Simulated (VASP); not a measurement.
# ZnS in VASP: a series of runs

Runs on ZnS. Level: PBEsol. Tasks: single point.

All numbers are computed with VASP 6.6.1; they aren't measurements. Logs are shortened: lines on timing, memory, paths and dates and some standing lists are left out, and cuts for length are marked.

## (1) The cell of the first run

The structure is hexagonal, space group P6_3mc (No. 186). Conventional cell: a = 3.784 Å, b = 3.784 Å, c = 6.203 Å, α = 90.00°, β = 90.00°, γ = 120.00°. Zn (site symmetry 3m) has 4 S at 2.31 to 2.34 Å within 3.1 Å. Within 3.1 Å of S (site symmetry 3m) lie 4 Zn at 2.31 to 2.34 Å.

## (2) Single point, PBEsol

INCAR

```
PREC = Accurate
ENCUT = 500
EDIFF = 1E-6
ISMEAR = 0
SIGMA = 0.1
LREAL = False
LASPH = True
NELM = 120
ALGO = Normal
ISIF = 2
LWAVE = False
LCHARG = False
GGA = PS
NBANDS = 46
GGA_COMPAT = False
```

KPOINTS

```
regular mesh
0
Gamma
  6 4 4
```

POSCAR

```
ZnS
1.0
    3.7837336487      0.0000000000      0.0000000000
    0.0000000000      6.2033317451      0.0000000000
    0.0000000000      0.0000000000      6.5536189530
Zn S
4 4
Direct
    0.5000000000      0.0000000000      0.0000000000
    1.0000000000      0.5000000000      0.1666567000
    1.0000000000      0.0000000000      0.5000005000
    0.5000000000      0.5000000000      0.6666572000
    0.5000000000      0.6230000000      0.0000000000
    1.0000000000      0.1230000000      0.1666567000
    1.0000000000      0.6230000000      0.5000005000
    0.5000000000      0.1230000000      0.6666572000
```

Potentials or basis: VASP PAW PBE potentials, release 64 (Zn, S).

Launch:

```bash
$ cat potpaw_PBE.64/Zn/POTCAR potpaw_PBE.64/S/POTCAR > POTCAR
$ mpirun -np 1 vasp_std > vasp.out
```

OUTCAR:

```text
PREC = Accurate
   ENCUT = 500
   EDIFF = 1E-6
   ISMEAR = 0
   LREAL = False
   LASPH = True
   NELM = 120
   ISIF = 2
   GGA = PS

 ion  position               nearest neighbor table
   1  0.500  0.000  0.000-   6 2.31   6 2.31   8 2.31   5 2.34
   2  0.000  0.500  0.167-   5 2.31   5 2.31   7 2.31   6 2.34
   3  0.000  0.000  0.500-   8 2.31   8 2.31   6 2.31   7 2.34
   4  0.500  0.500  0.667-   7 2.31   7 2.31   5 2.31   8 2.34
   5  0.500  0.623  0.000-   2 2.31   2 2.31   4 2.31   1 2.34
   6  0.000  0.123  0.167-   1 2.31   1 2.31   3 2.31   2 2.34
   7  0.000  0.623  0.500-   4 2.31   4 2.31   2 2.31   3 2.34
   8  0.500  0.123  0.667-   3 2.31   3 2.31   1 2.31   4 2.34

  LATTYP: Found a simple orthorhombic cell.
 ALAT       =     3.7837336487
 B/A-ratio  =     1.6394736842
 C/A-ratio  =     1.7320508158

  Lattice vectors:

 A1 = (   3.7837336487,   0.0000000000,   0.0000000000)
 A2 = (   0.0000000000,   6.2033317451,   0.0000000000)
 A3 = (   0.0000000000,   0.0000000000,   6.5536189530)

Analysis of symmetry for initial positions (statically):
=====================================================================
 Subroutine PRICEL returns following result:

  LATTYP: Found a hexagonal cell.
 ALAT       =     3.7837308244
 C/A-ratio  =     1.6394749080

  Lattice vectors:

 A1 = (   1.8918668244,   0.0000000000,   3.2768061997)
 A2 = (   1.8918668243,   0.0000000000,  -3.2768127533)
 A3 = (   0.0000000000,   6.2033317451,   0.0000000000)

   2 primitive cells build up your supercell.

 Routine SETGRP: Setting up the symmetry group for a
 simple orthorhombic supercell.

 Subroutine GETGRP returns: Found  4 space group operations
 (whereof  2 operations were pure point group operations)
 out of a pool of  8 trial point group operations.

The static configuration has the point symmetry C_1h.
 The point group associated with its full space group is C_2v.

Analysis of symmetry for dynamics (positions and initial velocities):
=====================================================================
 Subroutine PRICEL returns following result:

  LATTYP: Found a hexagonal cell.
 ALAT       =     3.7837308244
 C/A-ratio  =     1.6394749080

  Lattice vectors:

 A1 = (   1.8918668244,   0.0000000000,   3.2768061997)
 A2 = (   1.8918668243,   0.0000000000,  -3.2768127533)
 A3 = (   0.0000000000,   6.2033317451,   0.0000000000)

   2 primitive cells build up your supercell.

 Routine SETGRP: Setting up the symmetry group for a
 simple orthorhombic supercell.

 Subroutine GETGRP returns: Found  4 space group operations
 (whereof  2 operations were pure point group operations)
 out of a pool of  8 trial point group operations.

The dynamic configuration has the point symmetry C_1h.
 The point group associated with its full space group is C_2v.

 Subroutine INISYM returns: Found  4 space group operations
 (whereof  2 operations are pure point group operations),
 and found     2 'primitive' translations

----------------------------------------------------------------------------------------

                                     Primitive cell

  volume of cell :      76.9125

  direct lattice vectors                    reciprocal lattice vectors
     1.891866824  0.000000000  3.276806200     0.264289480  0.000000000  0.152587449
     1.891866824  0.000000000 -3.276812753     0.264288952  0.000000000 -0.152587449
     0.000000000  6.203331745  0.000000000     0.000000000  0.161203695  0.000000000

  length of vectors
     3.783730824  3.783736500  6.203331745     0.305175129  0.305174671  0.161203695

  position of ions in fractional coordinates (direct lattice)
     0.500000500  0.499999500  0.000000000
     0.166657700  0.833342300  0.500000000
     0.500000500  0.499999500  0.623000000
     0.166657700  0.833342300  0.123000000

  ion indices of the primitive-cell ions
   primitive index   ion index
                 1           1
                 2           4
                 3           5
                 4           8

----------------------------------------------------------------------------------------

 KPOINTS: regular mesh

Automatic generation of k-mesh.
 Grid dimensions read from file:
 generate k-points for:    6    4    4

 Generating k-lattice:

  Cartesian coordinates                     Fractional coordinates (reciprocal lattice)
     0.044048203  0.000000000  0.000000000     0.166666667  0.000000000  0.000000000
     0.000000000  0.040300924  0.000000000     0.000000000  0.250000000  0.000000000
     0.000000000  0.000000000  0.038146862     0.000000000  0.000000000  0.250000000

  Length of vectors
     0.044048203  0.040300924  0.038146862

  Shift w.r.t. Gamma in fractional coordinates (k-lattice)
     0.000000000  0.000000000  0.000000000

 Subroutine IBZKPT returns following result:
 ===========================================

 Found     36 irreducible k-points:

 Following reciprocal coordinates:
            Coordinates               Weight
  0.000000  0.000000  0.000000      1.000000
  0.166667  0.000000  0.000000      2.000000
  0.333333  0.000000  0.000000      2.000000
  0.500000  0.000000  0.000000      1.000000
  0.000000  0.250000  0.000000      2.000000
  0.166667  0.250000  0.000000      4.000000
[... 16 lines left out ...]
  0.333333  0.500000  0.250000      4.000000
  0.500000  0.500000  0.250000      2.000000
 [... further k-points ...]
   k-points           NKPTS =     36   k-points in BZ     NKDIM =     36   number of bands    NBANDS=     46
   number of dos      NEDOS =    301   number of ions     NIONS =      8
   total plane-waves  NPLWV =  64512
   dimension x,y,z NGX =    28 NGY =   48 NGZ =   48
   dimension x,y,z NGXF=    56 NGYF=   96 NGZF=   96
   ions per type =               4   4
   NGX,Y,Z   is equivalent  to a cutoff of  12.30, 12.86, 12.18 a.u.
   NGXF,Y,Z  is equivalent  to a cutoff of  24.60, 25.73, 24.35 a.u.
 SYSTEM =  unknown system
   PREC   = accura    normal or accurate (medium, high low for compatibility)
   ISTART =      0    job   : 0-new  1-cont  2-samecut
   ICHARG =      2    charge: 1-file 2-atom 10-const
   ISPIN  =      1    spin polarized calculation?
   LNONCOLLINEAR =      F non collinear calculations
   LSORBIT =      F    spin-orbit coupling
   LASPH  =      T    aspherical Exc in radial PAW
   ENCUT  =  500.0 eV  36.75 Ry    6.06 a.u.   6.90 11.31 11.95*2*pi/ulx,y,z
   NELM   =    120;   NELMIN=  2; NELMDL= -5     # of ELM steps
   EDIFF  = 0.1E-05   stopping-criterion for ELM
   LREAL  =      F    real-space projection
   EDIFFG = 0.1E-04   stopping-criterion for IOM
   NSW    =      0    number of steps for IOM
   IBRION =     -1    ionic relax: 0-MD 1-quasi-New 2-CG
   NFREE  =      0    steps in history (QN), initial steepest desc. (CG)
   ISIF   =      2    stress and relaxation
   ISYM   =      2    0-nonsym 1-usesym 2-fastsym
   POTIM  = 0.5000    time-step for ionic-motion
   TEBEG  =    0.0;   TEEND  =   0.0 temperature during run
   PSTRESS=    0.0 pullay stress
   NELECT =      72.0000    total number of electrons
   NUPDOWN=      -1.0000    fix difference up-down
   EMIN   =  10.00;   EMAX   =-10.00  energy-range for DOS
   EFERMI =   0.00;   METHOD = LEGACY
   ISMEAR =     0;   SIGMA  =   0.10  broadening in eV -4-tet -1-fermi 0-gaus
   EFERMI_NEDOS =   21; number of points for ismear=-14 and -15
   IALGO  =     38    algorithm
   IMIX   =      4    mixing-type and parameters
     AMIX     =   0.40;   BMIX     =  1.00
     AMIX_MAG =   1.60;   BMIX_MAG =  1.00
  volume/ion in A,a.u.               =      19.23       129.76
  Fermi-wavevector in a.u.,A,eV,Ry     =   1.271091  2.402014 21.982567  1.615673
  Thomas-Fermi vector in A             =   2.404043
   LORBIT       =      0    0 simple, 1 ext, 2 COOP (PROOUT), +10 PAW based schemes
   GGA     = PS    functional components
   LHFCALC =     F    Hartree Fock is set to
   AEXX    =    0.0000 exact exchange contribution
   IVDW    =     0    specifies the selected vdW correction
   LEPSILON=     F    determine dielectric tensor
   LRPA    =     F    only Hartree local field effects (RPA)
 non-spin polarized calculation
 Gauss-broadening in eV      SIGMA  =   0.10
  energy-cutoff  :      500.00
  volume of cell :      153.82
 maximum number of plane-waves:      3944
 NGX is ok and might be reduce to    28

 number of electron      71.9999961 magnetization

 Free energy of the ion-electron system (eV)
  ---------------------------------------------------
  ext. energy  EPLUGINS =         0.00000000
  ---------------------------------------------------
  free energy    TOTEN  =       -30.32793908 eV

  energy without entropy =      -30.32793908  energy(sigma->0) =      -30.32793908

 E-fermi :   2.7611     XC(G=0):  -9.9624

 val. band max:        2.2682812659   @ k =   0.0000   0.0000   0.0000
 cond. band min:       4.4424554727   @ k =   0.0000   0.0000   0.0000
 fundamental gap:      2.1741742068
 Fermi energy:         2.7610794226

 k-point     1 :       0.0000    0.0000    0.0000
  band No.  band energies     occupation
      1     -11.0899      2.00000
      2     -10.1042      2.00000
      3     -10.0978      2.00000
      4      -9.7593      2.00000
      5      -4.2028      2.00000
      6      -4.2028      2.00000
[... 38 lines left out ...]
     45       9.1336      0.00000
     46       9.6770      0.00000

 k-point     2 :       0.1667    0.0000    0.0000
  band No.  band energies     occupation
      1     -10.9431      2.00000
      2     -10.0213      2.00000
      3     -10.0158      2.00000
      4      -9.7629      2.00000
      5      -4.2160      2.00000
      6      -4.1758      2.00000
[... 38 lines left out ...]
     45       9.2719      0.00000
     46       9.5890      0.00000

 k-point     3 :       0.3333    0.0000    0.0000
  band No.  band energies     occupation
      1     -10.5623      2.00000
      2      -9.8445      2.00000
      3      -9.8445      2.00000
      4      -9.8413      2.00000
      5      -4.1868      2.00000
      6      -4.1780      2.00000
[... 1018 lines left out ...]
     45       9.4772      0.00000
     46       9.4772      0.00000

 k-point    24 :       0.5000    0.5000    0.2500
  band No.  band energies     occupation
      1      -9.9248      2.00000
      2      -9.9248      2.00000
      3      -9.9247      2.00000
      4      -9.9247      2.00000
      5      -4.1795      2.00000
      6      -4.1795      2.00000
[... 38 lines left out ...]
     45      10.0207      0.00000
     46      10.0207      0.00000

 [... further k-points ...]

------------------------ aborting loop because EDIFF is reached ----------------------------------------

  FORCE on cell =-STRESS in cart. coord.  units (eV):
  Direction    XX          YY          ZZ          XY          YZ          ZX
  --------------------------------------------------------------------------------------
  -------------------------------------------------------------------------------------
  Total        0.4054377     -0.1758991      0.3718954      0.0000000      0.0000000      0.0000000
  in kB        4.2228726     -1.8320922      3.8735096      0.0000000      0.0000000      0.0000000
  external PRESSURE =       2.0880967 kB  Pullay stress =       0.0000000 kB

 VOLUME and BASIS-vectors are now :
 -----------------------------------------------------------------------------
  energy-cutoff  :      500.00
  volume of cell :      153.82
      direct lattice vectors                 reciprocal lattice vectors
     3.783733649  0.000000000  0.000000000     0.264289216  0.000000000  0.000000000
     0.000000000  6.203331745  0.000000000     0.000000000  0.161203695  0.000000000
     0.000000000  0.000000000  6.553618953     0.000000000  0.000000000  0.152587449

 POSITION                                       TOTAL-FORCE (eV/Angst)
 -----------------------------------------------------------------------------------
      1.89187      0.00000      0.00000        -0.000000     -0.096132     -0.001106
      0.00000      3.10167      1.09220         0.000000     -0.096132      0.001106
      0.00000      0.00000      3.27681         0.000000     -0.096132     -0.001106
      1.89187      3.10167      4.36902        -0.000000     -0.096132      0.001106
      1.89187      3.86468      0.00000         0.000000      0.096132     -0.000818
      0.00000      0.76301      1.09220         0.000000      0.096132      0.000818
      0.00000      3.86468      3.27681         0.000000      0.096132     -0.000818
      1.89187      0.76301      4.36902         0.000000      0.096132      0.000818
 -----------------------------------------------------------------------------------
    total drift:                                0.000000      0.000271     -0.000022

  FREE ENERGIE OF THE ION-ELECTRON SYSTEM (eV)
  ---------------------------------------------------
  free  energy   TOTEN  =       -30.3279390792 eV

  energy  without entropy=      -30.3279390792  energy(sigma->0) =      -30.32793908
```

Run time: 4.3 min. Hardware: 1 thread of Oxide Virtual Turin-like, shared host; peak memory 0.32 GiB.

Results:

```yaml
Free_energy: -30.3279 eV
Pressure: 0.2 GPa
Largest_force: 0.096 eV/Å
Band_gap_on_the_k_mesh: 2.17 eV
```

Forces in eV/Å, atoms in the order of the input:
```
Zn   0.000 -0.096 -0.001
Zn   0.000 -0.096  0.001
Zn   0.000 -0.096 -0.001
Zn   0.000 -0.096  0.001
S    0.000  0.096 -0.001
S    0.000  0.096  0.001
S    0.000  0.096 -0.001
S    0.000  0.096  0.001
```

Caveat: the PAW data sets were made with another functional, which shifts forces and pressure a little.

## (3) Single point, PBEsol

INCAR

```
  PREC = Accurate
  ENCUT = 500
  EDIFF = 1E-6
  ISMEAR = 0
  SIGMA = 0.02
  LREAL = False
  LASPH = True
  NELM = 120
  ALGO = Normal
  ISIF = 2
  LWAVE = False
  LCHARG = False
  GGA = PS
  NBANDS = 46
  GGA_COMPAT = False
```

KPOINTS

```
regular mesh
0
Gamma
  8 6 4
```

POSCAR

```
ZnS
1.0
    3.7837336487      0.0000000000      0.0000000000
    0.0000000000      6.2033317451      0.0000000000
    0.0000000000      0.0000000000      6.5517877993
Zn S
4 4
Direct
    0.5000000000     -0.0013243134      0.0000038070
    1.0000000000      0.4986756866      0.1666628596
    1.0000000000     -0.0013243134      0.5000038070
    0.5000000000      0.4986756866      0.6666628596
    0.5000000000      0.6243243134      0.0000283343
    1.0000000000      0.1243243134      0.1666383324
    1.0000000000      0.6243243134      0.5000283343
    0.5000000000      0.1243243134      0.6666383324
```

Potentials or basis: VASP PAW PBE potentials, release 64 (Zn, S).

Launch:

```bash
$ cat potpaw_PBE.64/Zn/POTCAR potpaw_PBE.64/S/POTCAR > POTCAR
$ mpirun -np 1 vasp_std > vasp.out
```

It took 6.7 min on 1 thread of Oxide Virtual Turin-like, shared host; peak memory 0.41 GiB.

Results (log left out):

```
Free energy            : -30.3335 eV
Pressure               : 0.2 GPa
Band gap on the k mesh : 2.16 eV
```

Stress tensor (GPa, compression positive):
```
0.16 0.00 0.00
0.00 0.28 0.00
0.00 0.00 0.17
```

Levels at points of the mesh, in eV from the valence-band top:
```tsv
k point	band 34	band 35	band 36	band 37	band 38	band 39
(0.00, 0.00, 0.00)	-0.08	0.00	0.00	2.16	3.02	3.51
(0.50, 0.00, 0.00)	-1.74	-1.64	-1.64	4.51	4.51	5.29
(0.00, 0.50, 0.00)	-0.49	-0.49	-0.49	3.42	3.42	3.50
(0.50, 0.50, 0.00)	-1.53	-1.53	-1.53	4.38	4.38	4.38
(0.00, 0.00, 0.50)	-0.68	-0.48	-0.48	3.89	3.89	4.00
(0.50, 0.00, 0.50)	-1.79	-0.93	-0.93	3.51	3.51	4.21
(0.00, 0.50, 0.50)	-1.15	-1.15	-1.15	4.18	4.18	4.18
(0.50, 0.50, 0.50)	-1.69	-1.69	-1.69	3.42	3.42	3.42
```

Caveat: the PAW data sets were made with another functional, which shifts forces and pressure a little.
